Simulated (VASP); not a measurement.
# TiGeSe3 (Pm-3m) in VASP: single point with PBEsol

Aim: the single point of TiGeSe3 with PBEsol.

All numbers are computed with VASP 6.6.1; they aren't measurements. Logs are shortened: lines on timing, memory, paths and dates and some standing lists are left out, and cuts for length are marked.

## (1) The cell of the first run

It takes space group Pm-3m (No. 221, cubic). The conventional cell has a = 4.830 Å, b = 4.830 Å, c = 4.830 Å, α = 90.00°, β = 90.00°, γ = 90.00°. Ti (site symmetry m-3m) has 12 Se at 3.42 Å and 8 Ge at 4.18 Å within 4.5 Å. Ge (site symmetry m-3m) has 6 Se at 2.42 Å within 3.2 Å. Se (site symmetry 4/mmm) has 2 Ge at 2.42 Å within 3.2 Å.

## (2) Single point, PBEsol

Contents of INCAR:

```
PREC = Accurate ; ENCUT = 500
EDIFF = 1E-6 ; ISMEAR = -1
SIGMA = 0.03 ; LREAL = F
LASPH = T ; NELM = 120
ALGO = Normal ; ISIF = 2
LWAVE = F ; LCHARG = T
GGA = PS ; LELF = T
LVHAR = T ; NBANDS = 30
GGA_COMPAT = F
```

Contents of KPOINTS:

```
regular mesh
0
Gamma
  4 4 4
```

Contents of POSCAR:

```
TiGeSe3
1.0
    4.8302443574      0.0000000000      0.0000000000
    0.0000000000      4.8302443574      0.0000000000
    0.0000000000      0.0000000000      4.8302443574
Ti Ge Se
1 1 3
Direct
    0.0000000000      0.0000000000      0.0000000000
    0.5000000000      0.5000000000      0.5000000000
    0.0000000000      0.5000000000      0.5000000000
    0.5000000000      0.0000000000      0.5000000000
    0.5000000000      0.5000000000      0.0000000000
```

Potentials or basis: VASP PAW PBE potentials, release 64 (Ti_sv, Ge_d, Se).

Command:

```bash
cat potpaw_PBE.64/Ti_sv/POTCAR potpaw_PBE.64/Ge_d/POTCAR potpaw_PBE.64/Se/POTCAR > POTCAR
mpirun -np 1 vasp_std > vasp.out
```

OUTCAR:

```text
PREC = Accurate
   ENCUT = 500
   EDIFF = 1E-6
   ISMEAR = -1
   LREAL = F
   LASPH = T
   NELM = 120
   ISIF = 2
   GGA = PS

 ion  position               nearest neighbor table
   1  0.000  0.000  0.000-
   2  0.500  0.500  0.500-   3 2.42   4 2.42   5 2.42   5 2.42   4 2.42   3 2.42
   3  0.000  0.500  0.500-   2 2.42   2 2.42
   4  0.500  0.000  0.500-   2 2.42   2 2.42
   5  0.500  0.500  0.000-   2 2.42   2 2.42

  LATTYP: Found a simple cubic cell.
 ALAT       =     4.8302443574

  Lattice vectors:

 A1 = (   4.8302443574,   0.0000000000,   0.0000000000)
 A2 = (   0.0000000000,   4.8302443574,   0.0000000000)
 A3 = (   0.0000000000,   0.0000000000,   4.8302443574)

Analysis of symmetry for initial positions (statically):
=====================================================================
 Subroutine PRICEL returns:
 Original cell was already a primitive cell.

 Routine SETGRP: Setting up the symmetry group for a
 simple cubic supercell.

 Subroutine GETGRP returns: Found 48 space group operations
 (whereof 48 operations were pure point group operations)
 out of a pool of 48 trial point group operations.

The static configuration has the point symmetry O_h .

Analysis of symmetry for dynamics (positions and initial velocities):
=====================================================================
 Subroutine PRICEL returns:
 Original cell was already a primitive cell.

 Routine SETGRP: Setting up the symmetry group for a
 simple cubic supercell.

 Subroutine GETGRP returns: Found 48 space group operations
 (whereof 48 operations were pure point group operations)
 out of a pool of 48 trial point group operations.

The dynamic configuration has the point symmetry O_h .

 Subroutine INISYM returns: Found 48 space group operations
 (whereof 48 operations are pure point group operations),
 and found     1 'primitive' translations

----------------------------------------------------------------------------------------

                                     Primitive cell

  volume of cell :     112.6957

  direct lattice vectors                    reciprocal lattice vectors
     4.830244357  0.000000000  0.000000000     0.207028864  0.000000000  0.000000000
     0.000000000  4.830244357  0.000000000     0.000000000  0.207028864  0.000000000
     0.000000000  0.000000000  4.830244357     0.000000000  0.000000000  0.207028864

  length of vectors
     4.830244357  4.830244357  4.830244357     0.207028864  0.207028864  0.207028864

  position of ions in fractional coordinates (direct lattice)
     0.000000000  0.000000000  0.000000000
     0.500000000  0.500000000  0.500000000
     0.000000000  0.500000000  0.500000000
     0.500000000  0.000000000  0.500000000
     0.500000000  0.500000000  0.000000000

  ion indices of the primitive-cell ions
   primitive index   ion index
                 1           1
                 2           2
                 3           3
                 4           4
                 5           5

----------------------------------------------------------------------------------------

 KPOINTS: regular mesh

Automatic generation of k-mesh.
 Grid dimensions read from file:
 generate k-points for:    4    4    4

 Generating k-lattice:

  Cartesian coordinates                     Fractional coordinates (reciprocal lattice)
     0.051757216  0.000000000  0.000000000     0.250000000  0.000000000  0.000000000
     0.000000000  0.051757216  0.000000000     0.000000000  0.250000000  0.000000000
     0.000000000  0.000000000  0.051757216     0.000000000  0.000000000  0.250000000

  Length of vectors
     0.051757216  0.051757216  0.051757216

  Shift w.r.t. Gamma in fractional coordinates (k-lattice)
     0.000000000  0.000000000  0.000000000

 Subroutine IBZKPT returns following result:
 ===========================================

 Found     10 irreducible k-points:

 Following reciprocal coordinates:
            Coordinates               Weight
  0.000000  0.000000  0.000000      1.000000
  0.250000  0.000000  0.000000      6.000000
  0.500000  0.000000  0.000000      3.000000
  0.250000  0.250000  0.000000     12.000000
  0.500000  0.250000  0.000000     12.000000
  0.500000  0.500000  0.000000      3.000000
  0.250000  0.250000  0.250000      8.000000
  0.500000  0.250000  0.250000     12.000000
  0.500000  0.500000  0.250000      6.000000
  0.500000  0.500000  0.500000      1.000000
   k-points           NKPTS =     10   k-points in BZ     NKDIM =     10   number of bands    NBANDS=     30
   number of dos      NEDOS =    301   number of ions     NIONS =      5
   total plane-waves  NPLWV =  46656
   dimension x,y,z NGX =    36 NGY =   36 NGZ =   36
   dimension x,y,z NGXF=    72 NGYF=   72 NGZF=   72
   ions per type =               1   1   3
   NGX,Y,Z   is equivalent  to a cutoff of  12.39, 12.39, 12.39 a.u.
   NGXF,Y,Z  is equivalent  to a cutoff of  24.78, 24.78, 24.78 a.u.
 SYSTEM =  unknown system
   PREC   = accura    normal or accurate (medium, high low for compatibility)
   ISTART =      0    job   : 0-new  1-cont  2-samecut
   ICHARG =      2    charge: 1-file 2-atom 10-const
   ISPIN  =      1    spin polarized calculation?
   LNONCOLLINEAR =      F non collinear calculations
   LSORBIT =      F    spin-orbit coupling
   LASPH  =      T    aspherical Exc in radial PAW
   ENCUT  =  500.0 eV  36.75 Ry    6.06 a.u.   8.81  8.81  8.81*2*pi/ulx,y,z
   NELM   =    120;   NELMIN=  2; NELMDL= -5     # of ELM steps
   EDIFF  = 0.1E-05   stopping-criterion for ELM
   LREAL  =      F    real-space projection
   EDIFFG = 0.1E-04   stopping-criterion for IOM
   NSW    =      0    number of steps for IOM
   IBRION =     -1    ionic relax: 0-MD 1-quasi-New 2-CG
   NFREE  =      0    steps in history (QN), initial steepest desc. (CG)
   ISIF   =      2    stress and relaxation
   ISYM   =      2    0-nonsym 1-usesym 2-fastsym
   POTIM  = 0.5000    time-step for ionic-motion
   TEBEG  =    0.0;   TEEND  =   0.0 temperature during run
   PSTRESS=    0.0 pullay stress
   NELECT =      44.0000    total number of electrons
   NUPDOWN=      -1.0000    fix difference up-down
   EMIN   =  10.00;   EMAX   =-10.00  energy-range for DOS
   EFERMI =   0.00;   METHOD = LEGACY
   ISMEAR =    -1;   SIGMA  =   0.03  broadening in eV -4-tet -1-fermi 0-gaus
   EFERMI_NEDOS =   21; number of points for ismear=-14 and -15
   IALGO  =     38    algorithm
   IMIX   =      4    mixing-type and parameters
     AMIX     =   0.40;   BMIX     =  1.00
     AMIX_MAG =   1.60;   BMIX_MAG =  1.00
  volume/ion in A,a.u.               =      22.54       152.10
  Fermi-wavevector in a.u.,A,eV,Ry     =   1.196529  2.261112 19.479217  1.431682
  Thomas-Fermi vector in A             =   2.332467
   LORBIT       =      0    0 simple, 1 ext, 2 COOP (PROOUT), +10 PAW based schemes
   GGA     = PS    functional components
   LHFCALC =     F    Hartree Fock is set to
   AEXX    =    0.0000 exact exchange contribution
   IVDW    =     0    specifies the selected vdW correction
   LEPSILON=     F    determine dielectric tensor
   LRPA    =     F    only Hartree local field effects (RPA)
 non-spin polarized calculation
  energy-cutoff  :      500.00
  volume of cell :      112.70
 maximum number of plane-waves:      2897
 NGX is ok and might be reduce to    36

 number of electron      43.9999960 magnetization

 Free energy of the ion-electron system (eV)
  ---------------------------------------------------
  ext. energy  EPLUGINS =         0.00000000
  ---------------------------------------------------
  free energy    TOTEN  =       -22.95374084 eV

  energy without entropy =      -22.91498920  energy(sigma->0) =      -22.93436502

 E-fermi :   5.1287     XC(G=0): -10.1078

 val. band max:        5.0725324388   @ k =   0.5000   0.5000   0.5000
 cond. band min:       5.1301150959   @ k =   0.5000   0.0000   0.0000
 fundamental gap:      0.0575826572
 Fermi energy:         5.1287486917

 k-point     1 :       0.0000    0.0000    0.0000
  band No.  band energies     occupation
      1     -52.9716      2.00000
      2     -29.3011      2.00000
      3     -29.3011      2.00000
      4     -29.3011      2.00000
      5     -20.3811      2.00000
      6     -20.3811      2.00000
[... 22 lines left out ...]
     29      10.1453      0.00000
     30      10.1453      0.00000

 k-point     2 :       0.2500    0.0000    0.0000
  band No.  band energies     occupation
      1     -52.9716      2.00000
      2     -29.3015      2.00000
      3     -29.3010      2.00000
      4     -29.3010      2.00000
      5     -20.3810      2.00000
      6     -20.3786      2.00000
[... 22 lines left out ...]
     29       9.9471      0.00000
     30      10.1509      0.00000

 k-point     3 :       0.5000    0.0000    0.0000
  band No.  band energies     occupation
      1     -52.9716      2.00000
      2     -29.3019      2.00000
      3     -29.3010      2.00000
      4     -29.3010      2.00000
      5     -20.3810      2.00000
      6     -20.3762      2.00000
[... 22 lines left out ...]
     29       8.6222      0.00000
     30      10.1571      0.00000

 k-point     4 :       0.2500    0.2500    0.0000
  band No.  band energies     occupation
      1     -52.9716      2.00000
      2     -29.3014      2.00000
      3     -29.3014      2.00000
      4     -29.3010      2.00000
      5     -20.3798      2.00000
      6     -20.3774      2.00000
[... 22 lines left out ...]
     29       9.9427      0.00000
     30      10.1838      0.00000

 k-point     5 :       0.5000    0.2500    0.0000
  band No.  band energies     occupation
      1     -52.9716      2.00000
      2     -29.3019      2.00000
      3     -29.3014      2.00000
      4     -29.3009      2.00000
      5     -20.3795      2.00000
      6     -20.3753      2.00000
[... 22 lines left out ...]
     29       9.0316      0.00000
     30       9.7410      0.00000

 k-point     6 :       0.5000    0.5000    0.0000
  band No.  band energies     occupation
      1     -52.9716      2.00000
      2     -29.3018      2.00000
      3     -29.3018      2.00000
      4     -29.3009      2.00000
      5     -20.3786      2.00000
      6     -20.3736      2.00000
[... 22 lines left out ...]
     29       7.8176      0.00000
     30       8.1427      0.00000

 k-point     7 :       0.2500    0.2500    0.2500
  band No.  band energies     occupation
      1     -52.9716      2.00000
      2     -29.3014      2.00000
      3     -29.3014      2.00000
      4     -29.3014      2.00000
      5     -20.3774      2.00000
      6     -20.3774      2.00000
[... 22 lines left out ...]
     29       8.6967      0.00000
     30      10.4978      0.00000

 k-point     8 :       0.5000    0.2500    0.2500
  band No.  band energies     occupation
      1     -52.9716      2.00000
      2     -29.3018      2.00000
      3     -29.3014      2.00000
      4     -29.3014      2.00000
      5     -20.3774      2.00000
      6     -20.3749      2.00000
[... 22 lines left out ...]
     29       7.4690      0.00000
     30      10.0778      0.00000

 k-point     9 :       0.5000    0.5000    0.2500
  band No.  band energies     occupation
      1     -52.9716      2.00000
      2     -29.3018      2.00000
      3     -29.3018      2.00000
      4     -29.3013      2.00000
      5     -20.3761      2.00000
      6     -20.3736      2.00000
[... 22 lines left out ...]
     29       7.1035      0.00000
     30       7.5734      0.00000

 k-point    10 :       0.5000    0.5000    0.5000
  band No.  band energies     occupation
      1     -52.9716      2.00000
      2     -29.3017      2.00000
      3     -29.3017      2.00000
      4     -29.3017      2.00000
      5     -20.3736      2.00000
      6     -20.3736      2.00000
[... 22 lines left out ...]
     29       6.6597      0.00000
     30       6.6597      0.00000

------------------------ aborting loop because EDIFF is reached ----------------------------------------

  FORCE on cell =-STRESS in cart. coord.  units (eV):
  Direction    XX          YY          ZZ          XY          YZ          ZX
  --------------------------------------------------------------------------------------
  -------------------------------------------------------------------------------------
  Total        0.1060561      0.1060561      0.1060561      0.0000000     -0.0000000      0.0000000
  in kB        1.5077840      1.5077840      1.5077840      0.0000000     -0.0000000      0.0000000
  external PRESSURE =       1.5077840 kB  Pullay stress =       0.0000000 kB

 VOLUME and BASIS-vectors are now :
 -----------------------------------------------------------------------------
  energy-cutoff  :      500.00
  volume of cell :      112.70
      direct lattice vectors                 reciprocal lattice vectors
     4.830244357  0.000000000  0.000000000     0.207028864  0.000000000  0.000000000
     0.000000000  4.830244357  0.000000000     0.000000000  0.207028864  0.000000000
     0.000000000  0.000000000  4.830244357     0.000000000  0.000000000  0.207028864

 POSITION                                       TOTAL-FORCE (eV/Angst)
 -----------------------------------------------------------------------------------
      0.00000      0.00000      0.00000         0.000000      0.000000      0.000000
      2.41512      2.41512      2.41512         0.000000      0.000000      0.000000
      0.00000      2.41512      2.41512         0.000000      0.000000      0.000000
      2.41512      0.00000      2.41512         0.000000      0.000000      0.000000
      2.41512      2.41512      0.00000         0.000000      0.000000      0.000000
 -----------------------------------------------------------------------------------
    total drift:                                0.000000      0.000000      0.000000

  FREE ENERGIE OF THE ION-ELECTRON SYSTEM (eV)
  ---------------------------------------------------
  free  energy   TOTEN  =       -22.9537408405 eV

  energy  without entropy=      -22.9149892019  energy(sigma->0) =      -22.93436502
```

Run time: 50 s. Hardware: 1 thread of Intel Xeon 8481C, shared host; peak memory 0.22 GiB.

What came out:

- Free energy: -22.9537 eV
- Pressure: 0.2 GPa
- Band gap on the k mesh: zero (bands 22 and 23 overlap by 0.35 eV)

Levels at points of the mesh, in eV from the Fermi level:
| k point | band 18 | band 19 | band 20 | band 21 | band 22 | band 23 | band 24 | band 25 | band 26 | band 27 |
| --- | --- | --- | --- | --- | --- | --- | --- | --- | --- | --- |
| (0.00, 0.00, 0.00) | -1.55 | -1.55 | -1.40 | -1.40 | -1.40 | -0.24 | -0.24 | -0.13 | -0.13 | -0.13 |
| (0.50, 0.00, 0.00) | -2.78 | -2.72 | -1.77 | -1.77 | -0.06 | 0.00 | 0.43 | 0.81 | 0.87 | 0.87 |
| (0.50, 0.50, 0.00) | -2.93 | -2.93 | -1.51 | -0.46 | -0.06 | 0.09 | 0.79 | 0.79 | 0.95 | 1.87 |
| (0.50, 0.50, 0.50) | -1.46 | -0.06 | 0.06 | 0.06 | 0.06 | 0.18 | 0.18 | 0.20 | 0.20 | 0.20 |

Caveat: the PAW data sets were made with another functional, which shifts forces and pressure a little.

The gap in the log of VASP goes by the Fermi energy; the results here count the filled bands.